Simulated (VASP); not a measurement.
# KC18 in VASP: single point with LDA

Aim: the single point of KC18 with LDA.

All numbers are computed with VASP 6.6.1; they aren't measurements. Logs are shortened: lines on timing, memory, paths and dates and some standing lists are left out, and cuts for length are marked.

### Step 1. The cell of the first run

The cell holds a slab with vacuum, 19 atoms: a = 7.398 Å, b = 7.398 Å, c = 11.000 Å, α = 90.00°, β = 90.00°, γ = 120.00°.

### Step 2. Single point, LDA, collinear spin

The input, INCAR:

```
SYSTEM = KC18
PREC = Accurate
ENCUT = 520
EDIFF = 1E-6
ISMEAR = 0
SIGMA = 0.02
LREAL = Auto
LASPH = .True.
NELM = 150
ALGO = Normal
ISIF = 2
LWAVE = .False.
LCHARG = .False.
ISPIN = 2
MAGMOM = 0 0 0 0 0 0 0 0 0 0 0 0 0 0 0 0 0 0 1
LORBIT = 11
GGA = CA
NBANDS = 60
```

The input, KPOINTS:

```
regular mesh
0
Gamma
  2 2 1
  0 0 0
```

The input, POSCAR:

```
KC18
1.0
    7.3980000000      0.0000000000      0.0000000000
   -3.6990000000      6.4068560000      0.0000000000
    0.0000000000      0.0000000000     11.0000000000
C K
18 1
Direct
   -0.0083059509     -0.0043143523      0.0936887082
    0.2137012439      0.1070683892      0.0938858840
   -0.0078110424      0.3296350925      0.0914191533
    0.2142509509      0.4406692898      0.0937206852
   -0.0083105205      0.6630893505      0.0936846786
    0.2136962894      0.7737212678      0.0938855597
    0.3243997539     -0.0042555691      0.0935729366
    0.5466723601      0.1068761489      0.0912118303
    0.3247696568      0.3291906627      0.0938853787
    0.5467936842      0.4405550023      0.0936095740
    0.3247660624      0.6626661095      0.0938848100
    0.5467914549      0.7733219962      0.0936137876
    0.6580169555     -0.0044633626      0.0912691018
    0.8807670258      0.1068555570      0.0913660008
    0.6580181722      0.3295576729      0.0912640095
    0.8807664757      0.4409887419      0.0913600615
    0.6580692458      0.6625780970      0.0938807432
    0.8802292872      0.7736585047      0.0938752780
    0.7687607952      0.2179383009      0.3123765190
```

Potentials or basis: VASP PAW LDA potentials, release 64 (C, K_sv).

Command:

```console
$ cat potpaw_LDA.64/C/POTCAR potpaw_LDA.64/K_sv/POTCAR > POTCAR
$ mpirun -np 1 vasp_std > vasp.out
```

OUTCAR:

```text
SYSTEM = KC18
   PREC = Accurate
   ENCUT = 520
   EDIFF = 1E-6
   ISMEAR = 0
   LREAL = Auto
   LASPH = .True.
   NELM = 150
   ISIF = 2
   ISPIN = 2
   LORBIT = 11
   GGA = CA

 ion  position               nearest neighbor table
   1  0.992  0.996  0.094-   2 1.42  18 1.42  14 1.42
   2  0.214  0.107  0.094-   1 1.42   7 1.42   9 1.42
   3  0.992  0.330  0.091-   4 1.42  16 1.43  14 1.43  19 2.82
   4  0.214  0.441  0.094-  11 1.42   9 1.42   3 1.42
   5  0.992  0.663  0.094-   6 1.42  18 1.42  16 1.42
   6  0.214  0.774  0.094-   5 1.42   7 1.42  11 1.42
   7  0.324  0.996  0.094-   2 1.42   6 1.42   8 1.42
   8  0.547  0.107  0.091-   7 1.42  15 1.43  13 1.43  19 2.82
   9  0.325  0.329  0.094-   4 1.42  10 1.42   2 1.42
  10  0.547  0.441  0.094-  17 1.42   9 1.42  15 1.42
  11  0.325  0.663  0.094-   4 1.42  12 1.42   6 1.42
  12  0.547  0.773  0.094-  17 1.42  11 1.42  13 1.42
  13  0.658  0.996  0.091-  12 1.42   8 1.43  14 1.43  19 2.82
  14  0.881  0.107  0.091-   1 1.42  13 1.43   3 1.43  19 2.82
  15  0.658  0.330  0.091-  10 1.42   8 1.43  16 1.43  19 2.82
  16  0.881  0.441  0.091-   5 1.42  15 1.43   3 1.43  19 2.82
  17  0.658  0.663  0.094-  12 1.42  10 1.42  18 1.42
  18  0.880  0.774  0.094-   1 1.42   5 1.42  17 1.42
  19  0.769  0.218  0.312-   8 2.82  15 2.82  13 2.82  16 2.82  14 2.82   3 2.82

  LATTYP: Found a hexagonal cell.
 ALAT       =     7.3980000000
 C/A-ratio  =     1.4868883482

  Lattice vectors:

 A1 = (   7.3980000000,   0.0000000000,   0.0000000000)
 A2 = (  -3.6990000000,   6.4068560000,   0.0000000000)
 A3 = (   0.0000000000,   0.0000000000,  11.0000000000)

Analysis of symmetry for initial positions (statically):
=====================================================================
 Subroutine PRICEL returns:
 Original cell was already a primitive cell.

 Routine SETGRP: Setting up the symmetry group for a
 hexagonal supercell.

 Subroutine GETGRP returns: Found  1 space group operations
 (whereof  1 operations were pure point group operations)
 out of a pool of 24 trial point group operations.

The static configuration has the point symmetry C_1 .

Analysis of symmetry for dynamics (positions and initial velocities):
=====================================================================
 Subroutine PRICEL returns:
 Original cell was already a primitive cell.

 Routine SETGRP: Setting up the symmetry group for a
 hexagonal supercell.

 Subroutine GETGRP returns: Found  1 space group operations
 (whereof  1 operations were pure point group operations)
 out of a pool of 24 trial point group operations.

The dynamic configuration has the point symmetry C_1 .

Analysis of structural, dynamic, and magnetic symmetry:
=====================================================================
 Subroutine PRICEL returns:
 Original cell was already a primitive cell.

 Routine SETGRP: Setting up the symmetry group for a
 hexagonal supercell.

 Subroutine GETGRP returns: Found  1 space group operations
 (whereof  1 operations were pure point group operations)
 out of a pool of 24 trial point group operations.

The overall configuration has the point symmetry C_1 .

 Subroutine INISYM returns: Found  1 space group operations
 (whereof  1 operations are pure point group operations),
 and found     1 'primitive' translations

----------------------------------------------------------------------------------------

                                     Primitive cell

  volume of cell :     521.3771

  direct lattice vectors                    reciprocal lattice vectors
     7.398000000  0.000000000  0.000000000     0.135171668  0.078041398  0.000000000
    -3.699000000  6.406856000  0.000000000     0.000000000  0.156082796  0.000000000
     0.000000000  0.000000000 11.000000000     0.000000000  0.000000000  0.090909091

  length of vectors
     7.398000000  7.398000054 11.000000000     0.156082797  0.156082796  0.090909091

  position of ions in fractional coordinates (direct lattice)
     0.991694049  0.995685648  0.093688708
[... 74 lines left out ...]
   number of dos      NEDOS =    301   number of ions     NIONS =     19
   total plane-waves  NPLWV = 263424
   dimension x,y,z NGX =    56 NGY =   56 NGZ =   84
   dimension x,y,z NGXF=   112 NGYF=  112 NGZF=  168
   ions per type =              18   1
   NGX,Y,Z   is equivalent  to a cutoff of  12.58, 12.58, 12.70 a.u.
   NGXF,Y,Z  is equivalent  to a cutoff of  25.17, 25.17, 25.39 a.u.
 SYSTEM =  KC18
   PREC   = accura    normal or accurate (medium, high low for compatibility)
   ISTART =      0    job   : 0-new  1-cont  2-samecut
   ICHARG =      2    charge: 1-file 2-atom 10-const
   ISPIN  =      2    spin polarized calculation?
   LNONCOLLINEAR =      F non collinear calculations
   LSORBIT =      F    spin-orbit coupling
   LASPH  =      T    aspherical Exc in radial PAW
   ENCUT  =  520.0 eV  38.22 Ry    6.18 a.u.  13.76 13.76 20.45*2*pi/ulx,y,z
   NELM   =    150;   NELMIN=  2; NELMDL= -5     # of ELM steps
   EDIFF  = 0.1E-05   stopping-criterion for ELM
   LREAL  =      T    real-space projection
   EDIFFG = 0.1E-04   stopping-criterion for IOM
   NSW    =      0    number of steps for IOM
   IBRION =     -1    ionic relax: 0-MD 1-quasi-New 2-CG
   NFREE  =      0    steps in history (QN), initial steepest desc. (CG)
   ISIF   =      2    stress and relaxation
   ISYM   =      2    0-nonsym 1-usesym 2-fastsym
   POTIM  = 0.5000    time-step for ionic-motion
   TEBEG  =    0.0;   TEEND  =   0.0 temperature during run
   PSTRESS=    0.0 pullay stress
   NELECT =      81.0000    total number of electrons
   NUPDOWN=      -1.0000    fix difference up-down
   EMIN   =  10.00;   EMAX   =-10.00  energy-range for DOS
   EFERMI =   0.00;   METHOD = LEGACY
   ISMEAR =     0;   SIGMA  =   0.02  broadening in eV -4-tet -1-fermi 0-gaus
   EFERMI_NEDOS =   21; number of points for ismear=-14 and -15
   IALGO  =     38    algorithm
   IMIX   =      4    mixing-type and parameters
     AMIX     =   0.40;   BMIX     =  1.00
     AMIX_MAG =   1.60;   BMIX_MAG =  1.00
  volume/ion in A,a.u.               =      27.44       185.18
  Fermi-wavevector in a.u.,A,eV,Ry     =   0.880074  1.663099 10.538123  0.774530
  Thomas-Fermi vector in A             =   2.000385
   LORBIT       =     11    0 simple, 1 ext, 2 COOP (PROOUT), +10 PAW based schemes
   GGA     = CA    functional components
   LHFCALC =     F    Hartree Fock is set to
   AEXX    =    0.0000 exact exchange contribution
   IVDW    =     0    specifies the selected vdW correction
   LEPSILON=     F    determine dielectric tensor
   LRPA    =     F    only Hartree local field effects (RPA)
 spin polarized calculation
 Gauss-broadening in eV      SIGMA  =   0.02
  energy-cutoff  :      520.00
  volume of cell :      521.38
 maximum number of plane-waves:     14099
 NGX is ok and might be reduce to    56

 number of electron      81.0000001 magnetization      -0.0001092

 number of electron      81.0000001 magnetization       0.0000019

 Free energy of the ion-electron system (eV)
  ---------------------------------------------------
  ext. energy  EPLUGINS =         0.00000000
  ---------------------------------------------------
  free energy    TOTEN  =      -183.20750863 eV

  energy without entropy =     -183.20750863  energy(sigma->0) =     -183.20750863

 E-fermi :  -0.0735     XC(G=0):  -4.4369

 val. band max:       -0.2815202139   @ k =   0.0000   0.0000   0.0000
 cond. band min:       0.8611560316   @ k =   0.0000   0.0000   0.0000
 fundamental gap:      1.1426762455
 Fermi energy:        -0.0735080738

 spin component 1

 k-point     1 :       0.0000    0.0000    0.0000
  band No.  band energies     occupation
      1     -32.2165      1.00000
      2     -19.4801      1.00000
      3     -17.1630      1.00000
      4     -16.9576      1.00000
      5     -16.9570      1.00000
      6     -16.8229      1.00000
[... 209 lines left out ...]
     51       4.0349      0.00000
     52       4.1439      0.00000
 Fermi energy:        -0.0735080738

 spin component 2

 k-point     1 :       0.0000    0.0000    0.0000
  band No.  band energies     occupation
      1     -32.2165      1.00000
      2     -19.4801      1.00000
      3     -17.1630      1.00000
      4     -16.9576      1.00000
      5     -16.9570      1.00000
      6     -16.8229      1.00000
[... 209 lines left out ...]
     51       4.0349      0.00000
     52       4.1439      0.00000
 [bands above 52 left out]

------------------------ aborting loop because EDIFF is reached ----------------------------------------

  FORCE on cell =-STRESS in cart. coord.  units (eV):
  Direction    XX          YY          ZZ          XY          YZ          ZX
  --------------------------------------------------------------------------------------
  -------------------------------------------------------------------------------------
  Total       -4.6365778     -4.6384997     -0.4436498     -0.0055250      0.0048155      0.0019416
  in kB      -14.2480740    -14.2539797     -1.3633235     -0.0169782      0.0147980      0.0059664
  external PRESSURE =      -9.9551258 kB  Pullay stress =       0.0000000 kB

 VOLUME and BASIS-vectors are now :
 -----------------------------------------------------------------------------
  energy-cutoff  :      520.00
  volume of cell :      521.38
      direct lattice vectors                 reciprocal lattice vectors
     7.398000000  0.000000000  0.000000000     0.135171668  0.078041398  0.000000000
    -3.699000000  6.406856000  0.000000000     0.000000000  0.156082796  0.000000000
     0.000000000  0.000000000 11.000000000     0.000000000  0.000000000  0.090909091

 POSITION                                       TOTAL-FORCE (eV/Angst)
 -----------------------------------------------------------------------------------
      3.65351      6.37921      1.03058         0.003739     -0.003032     -0.007537
      1.18492      0.68597      1.03274         0.013331      0.001813      0.006062
      6.12089      2.11192      1.00561        -0.032484     -0.009146     -0.009691
     -0.04501      2.82330      1.03093        -0.005085     -0.005014     -0.004348
      4.88375      4.24832      1.03053        -0.003105     -0.005374     -0.006048
     -1.28107      4.95712      1.03274         0.008964      0.006679     -0.003394
[... 11 lines left out ...]
      3.65017      4.95672      1.03263         0.006906     -0.002791      0.003904
      4.88114      1.39630      3.43614        -0.000626      0.004523      0.039112
 -----------------------------------------------------------------------------------
    total drift:                               -0.003828      0.005700     -0.035400

  FREE ENERGIE OF THE ION-ELECTRON SYSTEM (eV)
  ---------------------------------------------------
  free  energy   TOTEN  =      -183.2075086269 eV

  energy  without entropy=     -183.2075086269  energy(sigma->0) =     -183.20750863

 total charge

# of ion       s       p       d       tot
------------------------------------------
    1        0.851   1.802   0.000   2.653
    2        0.851   1.800   0.000   2.652
    3        0.850   1.804   0.000   2.653
    4        0.851   1.802   0.000   2.653
    5        0.851   1.802   0.000   2.653
    6        0.851   1.800   0.000   2.652
[... 11 lines left out ...]
   18        0.851   1.800   0.000   2.651
   19        1.951   5.566   0.050   7.567
--------------------------------------------------
tot         17.263  37.997   0.050  55.310

 magnetization (x)

# of ion       s       p       d       tot
------------------------------------------
    1       -0.000  -0.000   0.000  -0.000
    2       -0.000  -0.000   0.000  -0.000
    3        0.000   0.000   0.000   0.000
    4       -0.000  -0.000   0.000  -0.000
    5       -0.000  -0.000   0.000  -0.000
    6       -0.000  -0.000   0.000  -0.000
[... 11 lines left out ...]
   18       -0.000  -0.000   0.000  -0.000
   19       -0.000  -0.000   0.000  -0.000
--------------------------------------------------
tot          0.000  -0.000   0.000  -0.000
```

Wall time 6.7 min (1 thread of Intel Xeon 6975P-C (Granite Rapids), shared host); peak memory 0.53 GiB.

What came out:

```yaml
Free_energy: -183.2075 eV
Largest_force: 0.039 eV/Å
Net_moment: 0.00 μB per cell
Valence_electrons_inside_the_program's_atomic_spheres: C 2.65; K 7.57
```

Forces in eV/Å, atoms in the order of the input:
```
C    0.004 -0.003 -0.008
C    0.013  0.002  0.006
C   -0.032 -0.009 -0.010
C   -0.005 -0.005 -0.004
C   -0.003 -0.005 -0.006
C    0.009  0.007 -0.003
C    0.010  0.008  0.002
C   -0.030 -0.010 -0.003
C    0.012  0.000 -0.001
C    0.011 -0.003  0.000
C    0.010  0.012  0.005
C    0.008  0.007  0.007
C    0.002 -0.019 -0.007
C   -0.015  0.008 -0.008
C   -0.014  0.017 -0.007
C   -0.005 -0.015 -0.007
C    0.019  0.008  0.002
C    0.007 -0.003  0.004
K   -0.001  0.005  0.039
```

Caveat: the k points lie up to 0.49 Å⁻¹ apart; there is no dipole correction, which matters where the two faces differ.
